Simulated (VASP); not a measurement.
# Tm3C2 (P1) in VASP: relaxation of cell and atoms with PBE

Aim: the relaxation of cell and atoms of Tm3C2 with PBE.

All numbers are computed with VASP 6.6.1; they aren't measurements. Logs are shortened: lines on timing, memory, paths and dates and some standing lists are left out, and cuts for length are marked.

## (1) The cell of the first run

The typed cell holds 10 atoms: a = 3.449 Å, b = 7.053 Å, c = 6.928 Å, α = 89.50°, β = 91.13°, γ = 90.43°.

## (2) Relaxation of cell and atoms, PBE

INCAR reads:

```
SYSTEM = Tm3C2
  ALGO = Normal
  EDIFF = 1E-7
  EDIFFG = -0.025
  ENCUT = 600
  GGA = PE
  GGA_COMPAT = .False.
  IBRION = 2
  ISIF = 3
  ISMEAR = 0
  KPAR = 4
  LASPH = .True.
  LCHARG = .False.
  LMAXMIX = 6
  LREAL = .False.
  LWAVE = .False.
  NELM = 200
  NELMIN = 4
  NSW = 80
  PREC = Accurate
  SIGMA = 0.2
```

KPOINTS reads:

```
k-points
0
Gamma
  6 4 4
  0 0 0
```

POSCAR reads:

```
Tm3C2
1.0
   -3.4487271306      0.0341997443      0.0131833981
    0.0261760117     -0.0302057145     -7.0527984721
    0.0683994886     -6.9278067904     -0.0304258695
Tm C
6 4
Direct
    1.0719628921      0.6569724634      0.7658673231
    0.9992260821      0.6524507860      0.2466798132
    0.4420548300      0.3334610875      0.5008344076
    0.4748732758      0.3491512240      0.9837898588
    0.4637205492      0.0221736762      0.7797944087
    0.5484129146     -0.0185287540      0.2211605592
    0.5107272896      0.7123048999      0.5272522923
    0.4953535512      0.7120403525      0.9818759649
    0.9846946341      0.2815227877      0.7201278486
    1.0089739813      0.2984514768      0.2726175235
```

Potentials or basis: VASP PAW PBE potentials, release 64 (Tm_3, C), 4f in core.

Started as:

```
> cat potpaw_PBE.64/Tm_3/POTCAR potpaw_PBE.64/C/POTCAR > POTCAR
> mpirun -np 4 vasp_std > vasp.out
```

OUTCAR:

```text
SYSTEM = Tm3C2
   EDIFF = 1E-7
   EDIFFG = -0.025
   ENCUT = 600
   GGA = PE
   IBRION = 2
   ISIF = 3
   ISMEAR = 0
   LASPH = .True.
   LREAL = .False.
   NELM = 200
   NELMIN = 4
   NSW = 80
   PREC = Accurate

 ion  position               nearest neighbor table
   1  0.072  0.657  0.766-   8 2.11   7 2.29   8 2.55   7 2.55   9 2.68   5 2.90   4 2.97   3 3.23
                             5 3.34   2 3.35   4 3.35   2 3.60   3 3.62
   2  0.999  0.652  0.247-  10 2.50   8 2.54   8 2.56   7 2.63   7 2.64   6 2.81   6 2.99   3 3.22
                             4 3.29   4 3.32   1 3.35   3 3.44   1 3.60
   3  0.442  0.333  0.501-  10 2.17   9 2.24   9 2.42  10 2.55   7 2.69   5 2.91   6 3.19   2 3.22
                             1 3.23   4 3.35   2 3.44   4 3.59   1 3.62
   4  0.475  0.349  0.984-   9 2.51   8 2.56   9 2.61  10 2.61   5 2.71  10 2.72   1 2.97   6 3.07
                             2 3.29   2 3.32   3 3.35   1 3.35   3 3.59
   5  0.464  0.022  0.780-   9 2.50   8 2.59   9 2.59   4 2.71   7 2.82   1 2.90   3 2.91   6 3.08
                             1 3.34
   6  0.548  0.981  0.221-   8 2.54  10 2.75   2 2.81   7 2.84   2 2.99   4 3.07   5 3.08   3 3.19

   7  0.511  0.712  0.527-   1 2.29   1 2.55   2 2.63   2 2.64   3 2.69   5 2.82   6 2.84
   8  0.495  0.712  0.982-   1 2.11   6 2.54   2 2.54   1 2.55   4 2.56   2 2.56   5 2.59
   9  0.985  0.282  0.720-   3 2.24   3 2.42   5 2.50   4 2.51   5 2.59   4 2.61   1 2.68
  10  0.009  0.298  0.273-   3 2.17   2 2.50   3 2.55   4 2.61   4 2.72   6 2.75

  LATTYP: Found a triclinic cell.
 ALAT       =     6.9282112517
 B/A-ratio  =     0.4978084199
 C/A-ratio  =     1.0179989427
 COS(alpha) =     0.0075760428
 COS(beta)  =     0.0087106410
 COS(gamma) =     0.0198043227

  Lattice vectors:

 A1 = (  -0.0683994886,   6.9278067904,   0.0304258695)
 A2 = (  -3.4487271306,   0.0341997443,   0.0131833981)
 A3 = (  -0.0261760117,   0.0302057145,   7.0527984721)

Analysis of symmetry for initial positions (statically):
=====================================================================
 Subroutine PRICEL returns:
 Original cell was already a primitive cell.

 Routine SETGRP: Setting up the symmetry group for a
 triclinic supercell.

 Subroutine GETGRP returns: Found  1 space group operations
 (whereof  1 operations were pure point group operations)
 out of a pool of  2 trial point group operations.

The static configuration has the point symmetry C_1 .

Analysis of symmetry for dynamics (positions and initial velocities):
=====================================================================
 Subroutine PRICEL returns:
[... 149 lines left out ...]
   LORBIT       =      0    0 simple, 1 ext, 2 COOP (PROOUT), +10 PAW based schemes
   GGA     = PE    functional components
   LHFCALC =     F    Hartree Fock is set to
   AEXX    =    0.0000 exact exchange contribution
   IVDW    =     0    specifies the selected vdW correction
   LEPSILON=     F    determine dielectric tensor
   LRPA    =     F    only Hartree local field effects (RPA)
 conjugate gradient relaxation of ions
 non-spin polarized calculation
 Gauss-broadening in eV      SIGMA  =   0.20
  energy-cutoff  :      600.00
  volume of cell :      168.48
 maximum number of plane-waves:      5656
   NGX = 13   NGY = 29   NGZ = 27

--------------------------------------- Ionic step        1  -------------------------------------------

 number of electron      70.0000003 magnetization

 Free energy of the ion-electron system (eV)
  ---------------------------------------------------
  ext. energy  EPLUGINS =         0.00000000
  ---------------------------------------------------
  free energy    TOTEN  =       -60.94837942 eV

  energy without entropy =      -60.82876276  energy(sigma->0) =      -60.88857109

------------------------ aborting loop because EDIFF is reached ----------------------------------------

  FORCE on cell =-STRESS in cart. coord.  units (eV):
  Direction    XX          YY          ZZ          XY          YZ          ZX
  --------------------------------------------------------------------------------------
  -------------------------------------------------------------------------------------
  Total        9.1145477     11.0856130      5.3979021      4.5413418     -1.5957780     -2.5241716
  in kB       86.6735023    105.4170682     51.3305863     43.1852476    -15.1748248    -24.0032526
  external PRESSURE =      81.1403856 kB  Pullay stress =       0.0000000 kB
[... 113 lines left out ...]
  FREE ENERGIE OF THE ION-ELECTRON SYSTEM (eV)
  ---------------------------------------------------
  free  energy   TOTEN  =       -62.7895906405 eV

  energy  without entropy=      -62.6431184795  energy(sigma->0) =      -62.71635456

[... ionic steps 4 to 43 ...]

--------------------------------------- Ionic step       44  -------------------------------------------

 number of electron      69.9999998 magnetization

------------------------ aborting loop because EDIFF is reached ----------------------------------------
[... 83 lines left out ...]
--------------------------------------- Ionic step       46  -------------------------------------------

 number of electron      69.9999997 magnetization

 Free energy of the ion-electron system (eV)
  ---------------------------------------------------
  ext. energy  EPLUGINS =         0.00000000
  ---------------------------------------------------
  free energy    TOTEN  =       -66.07975636 eV

  energy without entropy =      -65.96309322  energy(sigma->0) =      -66.02142479

 E-fermi :   3.0539     XC(G=0): -10.6627

 val. band max:        3.0535917880   @ k =   0.3333   0.2500   0.5000
 cond. band min:       3.0554068478   @ k =   0.3333   0.2500   0.2500
 fundamental gap:      0.0018150598
 Fermi energy:         3.0538526533

 k-point     1 :       0.0000    0.0000    0.0000
  band No.  band energies     occupation
      1     -21.9266      2.00000
      2     -21.6392      2.00000
      3     -21.6361      2.00000
      4     -21.6092      2.00000
      5     -21.4657      2.00000
      6     -21.4456      2.00000
[... 1069 lines left out ...]
     41       5.8258      0.00000
     42       6.2262      0.00000

 [... further k-points ...]

------------------------ aborting loop because EDIFF is reached ----------------------------------------

  FORCE on cell =-STRESS in cart. coord.  units (eV):
  Direction    XX          YY          ZZ          XY          YZ          ZX
  --------------------------------------------------------------------------------------
  -------------------------------------------------------------------------------------
  Total       -0.2451506     -0.1493004     -0.1529669      0.0097054      0.0286799     -0.0056643
  in kB       -2.1157745     -1.2885381     -1.3201818      0.0837623      0.2475222     -0.0488856
  external PRESSURE =      -1.5748315 kB  Pullay stress =       0.0000000 kB
[... 25 lines left out ...]
  FREE ENERGIE OF THE ION-ELECTRON SYSTEM (eV)
  ---------------------------------------------------
  free  energy   TOTEN  =       -66.0797563646 eV

  energy  without entropy=      -65.9630932159  energy(sigma->0) =      -66.02142479

 reached required accuracy - stopping structural energy minimisation
```

OSZICAR:

```text
N       E                     dE             d eps       ncg     rms          rms(c)
DAV:   1     0.743965737204E+03    0.74397E+03   -0.31151E+04  4368   0.183E+03
DAV:   2     0.574133033456E+02   -0.68655E+03   -0.67800E+03  4672   0.686E+02
DAV:   3    -0.577530126294E+02   -0.11517E+03   -0.11074E+03  7480   0.177E+02
DAV:   4    -0.713607247265E+02   -0.13608E+02   -0.13323E+02  7232   0.476E+01
[... 598 lines left out ...]
DAV:   4    -0.660797588007E+02    0.90528E-05   -0.38105E-05  6528   0.336E-02    0.165E-02
DAV:   5    -0.660797572771E+02    0.15236E-05   -0.61830E-06  6400   0.170E-02    0.115E-02
DAV:   6    -0.660797565900E+02    0.68708E-06   -0.14102E-06  6840   0.858E-03    0.374E-03
DAV:   7    -0.660797563767E+02    0.21329E-06   -0.30244E-07  3000   0.338E-03    0.107E-03
DAV:   8    -0.660797563646E+02    0.12112E-07   -0.64181E-08  2674   0.298E-03
  46 F= -.66079756E+02 E0= -.66021425E+02  d E =-.938212E-03
```

CONTCAR:

```text
Tm3C2
   1.00000000000000
    -3.5021890406742879    0.0099823244753225    0.4365742252299451
     0.7971290340643469    0.8476487450499277   -7.7665259639806781
     0.0889690794231861   -7.0086240345670916    0.8444130827734400
  Tm              C
     6     4
Direct
     0.0294090812295254    0.6591741059103990    0.8146724819433505
     0.0292265869528624    0.6591821303092535    0.3146974016579830
     0.3706346337153221    0.3408650701267138    0.4851070180006903
     0.3708393783520385    0.3410573341637151    0.9852492105477698
     0.6951512967716715    0.0000724554178082    0.6507642603151619
     0.7068911522775607    0.9999264804110589    0.1504405968093133
     0.5383775340564859    0.6810687243367687    0.5700307616795277
     0.5388850945407425    0.6808009944128526    0.0698305832702684
     0.8613268484792366    0.3190608193994688    0.7295856583574957
     0.8592583936245541    0.3187918855119536    0.2296220273184383

  0.00000000E+00  0.00000000E+00  0.00000000E+00
  0.00000000E+00  0.00000000E+00  0.00000000E+00
  0.00000000E+00  0.00000000E+00  0.00000000E+00
  0.00000000E+00  0.00000000E+00  0.00000000E+00
  0.00000000E+00  0.00000000E+00  0.00000000E+00
  0.00000000E+00  0.00000000E+00  0.00000000E+00
  0.00000000E+00  0.00000000E+00  0.00000000E+00
  0.00000000E+00  0.00000000E+00  0.00000000E+00
  0.00000000E+00  0.00000000E+00  0.00000000E+00
  0.00000000E+00  0.00000000E+00  0.00000000E+00
```

It took 61 min on 4 MPI ranks of Intel Xeon Platinum 8488C (Sapphire Rapids), shared host; peak memory 0.56 GiB.

Results:

| Item | Value |
| --- | --- |
| Free energy | -66.0798 eV |
| Relaxed volume | 18.56 Å³/atom |
| Relaxed cell | a = 3.529 Å, b = 7.853 Å, c = 7.060 Å, α = 102.95°, β = 90.03°, γ = 102.87° |
| Space group after relaxing (to 0.1 Å) | I4/mmm (No. 139) |
| Energy gained by relaxing | 513.1 meV/atom |
| Ionic steps | 46 |
| Pressure after relaxing | -0.2 GPa |
| Largest force after relaxing | 0.024 eV/Å |
| Band gap on the k mesh | zero (bands 35 and 36 overlap by 1.01 eV) |

Forces in eV/Å, atoms in the order of the input:
```
Tm   0.008  0.001  0.008
Tm   0.006 -0.005  0.005
Tm  -0.008 -0.008  0.001
Tm  -0.004  0.001  0.009
Tm  -0.010  0.015 -0.002
Tm   0.022  0.003 -0.002
C   -0.023  0.007  0.000
C   -0.002 -0.007 -0.010
C    0.017 -0.005 -0.001
C   -0.007 -0.002 -0.009
```

Step by step:
| step | energy change (eV) | largest force (eV/Å) | pressure (GPa) | volume (Å³) |
| --- | --- | --- | --- | --- |
| 1 | 0.0000 | 4.5535 | 8.11 | 168.48 |
| 3 | -1.8412 | 0.9866 | -5.46 | 185.86 |
| 5 | -2.2992 | 0.7006 | 1.18 | 173.01 |
| 7 | -2.4385 | 0.4776 | -0.25 | 175.11 |
| 9 | -2.6417 | 0.8070 | 1.52 | 173.50 |
| 11 | -2.6533 | 0.8886 | 1.96 | 173.21 |
| 13 | -2.7657 | 1.0206 | 1.54 | 174.68 |
| 15 | -3.0066 | 1.8389 | 0.58 | 180.95 |
| 17 | -3.1916 | 1.3244 | -0.19 | 181.50 |
| 19 | -3.4315 | 0.8624 | -0.70 | 182.94 |
| 21 | -3.7594 | 0.7785 | 0.07 | 180.77 |
| 23 | -3.9284 | 0.5868 | -0.87 | 182.41 |
| 25 | -4.1323 | 0.8155 | 1.27 | 180.15 |
| 27 | -4.4296 | 1.0247 | -0.52 | 185.15 |
| 29 | -4.7929 | 0.6676 | 1.57 | 182.61 |
| 31 | -4.9182 | 0.6392 | 1.99 | 182.02 |
| 33 | -5.0261 | 0.4157 | -0.31 | 185.86 |
| 35 | -5.0867 | 0.2037 | 0.32 | 184.84 |
| 37 | -5.1006 | 0.1808 | 0.34 | 184.74 |
| 39 | -5.1160 | 0.1529 | -0.25 | 185.72 |
| 41 | -5.1260 | 0.1157 | 0.11 | 185.20 |
| 43 | -5.1299 | 0.0586 | 0.13 | 185.13 |
| 45 | -5.1313 | 0.0342 | -0.07 | 185.49 |
| 46 | -5.1314 | 0.0238 | -0.16 | 185.64 |

Final structure:
```cif
data_structure
_symmetry_space_group_name_H-M 'P 1'
_symmetry_Int_Tables_number 1
_cell_length_a 3.5293
_cell_length_b 7.8532
_cell_length_c 7.0599
_cell_angle_alpha 102.954
_cell_angle_beta 90.030
_cell_angle_gamma 102.871
_cell_volume 185.64
loop_
_atom_site_label
_atom_site_type_symbol
_atom_site_fract_x
_atom_site_fract_y
_atom_site_fract_z
_atom_site_occupancy
Tm1 Tm 0.02941 0.65917 0.81467 1
Tm2 Tm 0.02923 0.65918 0.31470 1
Tm3 Tm 0.37063 0.34087 0.48511 1
Tm4 Tm 0.37084 0.34106 0.98525 1
Tm5 Tm 0.69515 0.00007 0.65076 1
Tm6 Tm 0.70689 0.99993 0.15044 1
C1 C 0.53838 0.68107 0.57003 1
C2 C 0.53888 0.68080 0.06983 1
C3 C 0.86133 0.31906 0.72959 1
C4 C 0.85926 0.31879 0.22962 1
```

Caveat: spin-orbit coupling is left out, which moves the levels of the heavy elements; the 4f electrons are frozen in the core, so they carry no moment and show no levels.
